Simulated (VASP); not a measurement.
# WSe2: single point with PBE+D3(BJ)

WSe2, a slab with vacuum:

```
CELL_PARAMETERS angstrom
3.28549 0.00000 0.00000
-1.64275 2.84532 0.00000
0.00000 0.00000 24.23865
ATOMIC_POSITIONS crystal
Se 0.33333 0.66667 0.18565
Se 0.33333 0.66667 0.32466
Se 0.33333 0.66667 0.47360
Se 0.33333 0.66667 0.61260
W 0.66667 0.33333 0.25516
W 0.00000 0.00000 0.54310
```

```json
{
  "Program": "VASP 6.6.1",
  "Task": "single point",
  "Functional": "PBE",
  "Dispersion": "D3(BJ)",
  "Potentials or basis": "VASP PAW PBE potentials, release 64 (Se, W_sv)",
  "Cutoff": "520 eV",
  "k mesh": "9 × 9 × 1",
  "Occupations": "gaussian, width 0.05 eV",
  "Spin": "no spin polarisation"
}
```

```yaml
Largest_force: 0.040 eV/Å
Band_gap_on_the_k_mesh: 1.57 eV (least direct gap 1.67 eV)
Dispersion_energy_per_atom: -0.384 eV
```

Forces in eV/Å, atoms in the order of the input:
```
Se   0.000  0.000 -0.040
Se   0.000  0.000  0.025
Se   0.000  0.000 -0.025
Se   0.000  0.000  0.040
W    0.000  0.000  0.011
W    0.000  0.000 -0.011
```

Levels at points of the mesh, in eV from the valence-band top:
```tsv
k point	band 24	band 25	band 26	band 27	band 28	band 29
(0.00, 0.00, 0.00)	-1.16	-0.59	-0.09	2.96	2.96	3.01
```

Wall time 72 s on 1 thread of Intel(R) Xeon(R) 6975P-C (Granite Rapids) (shared host), peak memory 0.35 GiB.

Caveat: spin-orbit coupling is left out, which moves the levels of the heavy elements.
